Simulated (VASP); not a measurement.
# ZnO5 (P3m1) in VASP: further runs

ZnO5 is run at these levels: r2SCAN, PBE; tasks: single point.

Program: VASP 6.6.1. These are calculated values, not measurements. Logs are shortened: lines on timing, memory, paths and dates and some standing lists are left out, and cuts for length are marked.

### 1 The cell of the first run

Symmetry: P3m1, No. 156, trigonal system. The conventional cell has a = 3.300 Å, b = 3.300 Å, c = 12.438 Å, α = 90.00°, β = 90.00°, γ = 120.00°. Within 2.5 Å of Zn (site symmetry 3m) lie 3 O at 1.91 Å. Within 1.6 Å of O (site symmetry 3m) lie 1 O at 1.22 Å. O (site symmetry 3m) has 1 O at 1.22 Å within 1.6 Å. Within 1.6 Å of O (site symmetry 3m) lie 1 O at 1.22 Å. Within 1.6 Å of O (site symmetry 3m) lie 1 O at 1.22 Å. O (site symmetry 3m) has 3 Zn at 1.91 Å within 2.5 Å.

### 2 Single point, r2SCAN

File POSCAR:

```
ZnO5
1.0
    3.2995817102      0.0000000000      0.0000000000
   -1.6497908551      2.8575215829      0.0000000000
    0.0000000000      0.0000000000     12.4383947672
Zn O
1 5
Direct
    0.0000000000      0.0000000000      0.0140550316
    0.6666666667      0.3333333333      0.2850746015
    0.6666666667      0.3333333333      0.3830714856
    0.0000000000      0.0000000000      0.6179717185
    0.0000000000      0.0000000000      0.7159368627
    0.3333333333      0.6666666667      0.0138903001
```

File INCAR.step1:

```
PREC = Accurate
ENCUT = 520
ISMEAR = 0
SIGMA = 0.01
LREAL = F
LASPH = T
NELM = 80
NBANDS = 30
GGA = PE
ALGO = Normal
EDIFF = 1E-4
LWAVE = T
LCHARG = F
```

File INCAR.step2:

```
PREC = Accurate
ENCUT = 520
EDIFF = 1E-6
ISMEAR = 0
SIGMA = 0.01
LREAL = F
LASPH = T
NELM = 80
ALGO = Normal
ISIF = 2
LWAVE = F
LCHARG = F
METAGGA = R2SCAN
LMIXTAU = T
NBANDS = 30
ISTART = 1
```

File KPOINTS:

```
Automatic mesh
0
Gamma
  12 12 4
```

Potentials or basis: VASP PAW PBE potentials, release 64 (Zn, O).

Run with:

```sh
$ cat potpaw_PBE.64/Zn/POTCAR potpaw_PBE.64/O/POTCAR > POTCAR
$ cp INCAR.step1 INCAR
$ mpirun -np 1 vasp_std > vasp.out
$ cp INCAR.step2 INCAR
$ mpirun -np 1 vasp_std > vasp.out
```

OUTCAR:

```text
PREC = Accurate
   ENCUT = 520
   EDIFF = 1E-6
   ISMEAR = 0
   LREAL = F
   LASPH = T
   NELM = 80
   ISIF = 2
   METAGGA = R2SCAN
   ISTART = 1

 ion  position               nearest neighbor table
   1  0.000  0.000  0.014-   6 1.91   6 1.91   6 1.91
   2  0.667  0.333  0.285-   3 1.22
   3  0.667  0.333  0.383-   2 1.22
   4  0.000  0.000  0.618-   5 1.22
   5  0.000  0.000  0.716-   4 1.22
   6  0.333  0.667  0.014-   1 1.91   1 1.91   1 1.91

  LATTYP: Found a hexagonal cell.
 ALAT       =     3.2995817102
 C/A-ratio  =     3.7696883604

  Lattice vectors:

 A1 = (   3.2995817102,   0.0000000000,   0.0000000000)
 A2 = (  -1.6497908551,   2.8575215829,   0.0000000000)
 A3 = (   0.0000000000,   0.0000000000,  12.4383947672)

Analysis of symmetry for initial positions (statically):
=====================================================================
 Subroutine PRICEL returns:
 Original cell was already a primitive cell.

 Routine SETGRP: Setting up the symmetry group for a
 hexagonal supercell.

 Subroutine GETGRP returns: Found  6 space group operations
 (whereof  6 operations were pure point group operations)
 out of a pool of 24 trial point group operations.

The static configuration has the point symmetry C_3v.

Analysis of symmetry for dynamics (positions and initial velocities):
=====================================================================
 Subroutine PRICEL returns:
 Original cell was already a primitive cell.

 Routine SETGRP: Setting up the symmetry group for a
 hexagonal supercell.

 Subroutine GETGRP returns: Found  6 space group operations
 (whereof  6 operations were pure point group operations)
 out of a pool of 24 trial point group operations.

The dynamic configuration has the point symmetry C_3v.

 Subroutine INISYM returns: Found  6 space group operations
 (whereof  6 operations are pure point group operations),
 and found     1 'primitive' translations

----------------------------------------------------------------------------------------

                                     Primitive cell

  volume of cell :     117.2770

  direct lattice vectors                    reciprocal lattice vectors
     3.299581710  0.000000000  0.000000000     0.303068718  0.174976806  0.000000000
[... 95 lines left out ...]
   LREAL  =      F    real-space projection
   EDIFFG = 0.1E-04   stopping-criterion for IOM
   NSW    =      0    number of steps for IOM
   IBRION =     -1    ionic relax: 0-MD 1-quasi-New 2-CG
   NFREE  =      0    steps in history (QN), initial steepest desc. (CG)
   ISIF   =      2    stress and relaxation
   ISYM   =      2    0-nonsym 1-usesym 2-fastsym
   POTIM  = 0.5000    time-step for ionic-motion
   TEBEG  =    0.0;   TEEND  =   0.0 temperature during run
   PSTRESS=    0.0 pullay stress
   NELECT =      42.0000    total number of electrons
   NUPDOWN=      -1.0000    fix difference up-down
   EMIN   =  10.00;   EMAX   =-10.00  energy-range for DOS
   EFERMI =   0.00;   METHOD = LEGACY
   ISMEAR =     0;   SIGMA  =   0.01  broadening in eV -4-tet -1-fermi 0-gaus
   EFERMI_NEDOS =   21; number of points for ismear=-14 and -15
   IALGO  =     38    algorithm
   IMIX   =      4    mixing-type and parameters
     AMIX     =   0.40;   BMIX     =  1.00
     AMIX_MAG =   1.60;   BMIX_MAG =  1.00
  volume/ion in A,a.u.               =      19.55       131.90
  Fermi-wavevector in a.u.,A,eV,Ry     =   1.162573  2.196945 18.389317  1.351577
  Thomas-Fermi vector in A             =   2.299133
   LORBIT       =      0    0 simple, 1 ext, 2 COOP (PROOUT), +10 PAW based schemes
   METAGGA = R2SCAN    functional components
   LHFCALC =     F    Hartree Fock is set to
   AEXX    =    0.0000 exact exchange contribution
   IVDW    =     0    specifies the selected vdW correction
   LEPSILON=     F    determine dielectric tensor
   LRPA    =     F    only Hartree local field effects (RPA)
 non-spin polarized calculation
 Gauss-broadening in eV      SIGMA  =   0.01
  energy-cutoff  :      520.00
  volume of cell :      117.28
 maximum number of plane-waves:      3192
 NGX is ok and might be reduce to    28

 number of electron      41.9999996 magnetization

 Free energy of the ion-electron system (eV)
  ---------------------------------------------------
  ext. energy  EPLUGINS =         0.00000000
  ---------------------------------------------------
  free energy    TOTEN  =       -38.80178380 eV

  energy without entropy =      -38.80117024  energy(sigma->0) =      -38.80147702

 E-fermi :  -2.4020     XC(G=0):  -7.6391

 val. band max:       -2.4060889264   @ k =   0.0000   0.0833   0.2500
 cond. band min:      -2.3947727960   @ k =   0.3333   0.1667   0.0000
 fundamental gap:      0.0113161304
 Fermi energy:        -2.4020005382

 k-point     1 :       0.0000    0.0000    0.0000
  band No.  band energies     occupation
      1     -30.3757      2.00000
      2     -30.3605      2.00000
      3     -20.6291      2.00000
      4     -17.5173      2.00000
      5     -17.4217      2.00000
      6     -10.2799      2.00000
[... 781 lines left out ...]
     29       8.1146      0.00000
     30       9.2913      0.00000

 [... further k-points ...]

------------------------ aborting loop because EDIFF is reached ----------------------------------------

  FORCE on cell =-STRESS in cart. coord.  units (eV):
  Direction    XX          YY          ZZ          XY          YZ          ZX
  --------------------------------------------------------------------------------------
  -------------------------------------------------------------------------------------
  Total       -4.2277427     -4.2277427      0.7759537      0.0000000      0.0000000      0.0000000
  in kB      -57.7572341    -57.7572341     10.6006784      0.0000000      0.0000000      0.0000000
  external PRESSURE =     -34.9712633 kB  Pullay stress =       0.0000000 kB

 VOLUME and BASIS-vectors are now :
 -----------------------------------------------------------------------------
  energy-cutoff  :      520.00
  volume of cell :      117.28
      direct lattice vectors                 reciprocal lattice vectors
     3.299581710  0.000000000  0.000000000     0.303068718  0.174976806  0.000000000
    -1.649790855  2.857521583  0.000000000     0.000000000  0.349953612  0.000000000
     0.000000000  0.000000000 12.438394767     0.000000000  0.000000000  0.080396226

 POSITION                                       TOTAL-FORCE (eV/Angst)
 -----------------------------------------------------------------------------------
      0.00000      0.00000      0.17482        -0.000000     -0.000000      0.051217
      1.64979      0.95251      3.54587         0.000000      0.000000     -0.604006
      1.64979      0.95251      4.76479         0.000000      0.000000      0.581763
      0.00000      0.00000      7.68658         0.000000      0.000000     -0.586741
      0.00000      0.00000      8.90511         0.000000      0.000000      0.574458
     -0.00000      1.90501      0.17277         0.000000      0.000000     -0.016690
 -----------------------------------------------------------------------------------
    total drift:                                0.000046     -0.000027      0.030084

  FREE ENERGIE OF THE ION-ELECTRON SYSTEM (eV)
  ---------------------------------------------------
  free  energy   TOTEN  =       -38.8017837960 eV

  energy  without entropy=      -38.8011702416  energy(sigma->0) =      -38.80147702
```

OUTCAR.step1:

```text
PREC = Accurate
   ENCUT = 520
   ISMEAR = 0
   LREAL = F
[... 1030 lines left out ...]
      1.64979      0.95251      4.76479        -0.000000      0.000000      1.141914
      0.00000      0.00000      7.68658         0.000000      0.000000     -1.145083
      0.00000      0.00000      8.90511        -0.000000      0.000000      1.143705
     -0.00000      1.90501      0.17277         0.000000      0.000000     -0.014873
 -----------------------------------------------------------------------------------
    total drift:                                0.000003     -0.000002     -0.000973

  FREE ENERGIE OF THE ION-ELECTRON SYSTEM (eV)
  ---------------------------------------------------
  free  energy   TOTEN  =       -26.8199830149 eV

  energy  without entropy=      -26.8196028062  energy(sigma->0) =      -26.81979291
```

It took 41 min on 1 thread of Intel Xeon 8259CL, shared host; peak memory 0.41 GiB.

What came out:

```yaml
Free_energy: -38.8018 eV
Pressure: -3.5 GPa
Largest_force: 0.604 eV/Å
Band_gap_on_the_k_mesh: zero (bands 21 and 22 overlap by 0.54 eV)
```

Forces on the atoms (eV/Å):
```
Zn   0.000  0.000  0.051
O    0.000  0.000 -0.604
O    0.000  0.000  0.582
O    0.000  0.000 -0.587
O    0.000  0.000  0.574
O    0.000  0.000 -0.017
```

Caveat: the standard files for N, O and F lose accuracy on very short bonds; the stress differs along the axes, from -6 to 1 GPa; semilocal functionals underestimate gaps, and a narrow one can read as zero; the PAW data sets were made with another functional, which shifts forces and pressure a little.

[end of part 1 of 2]

The gap in the log of VASP goes by the Fermi energy; the results here count the filled bands.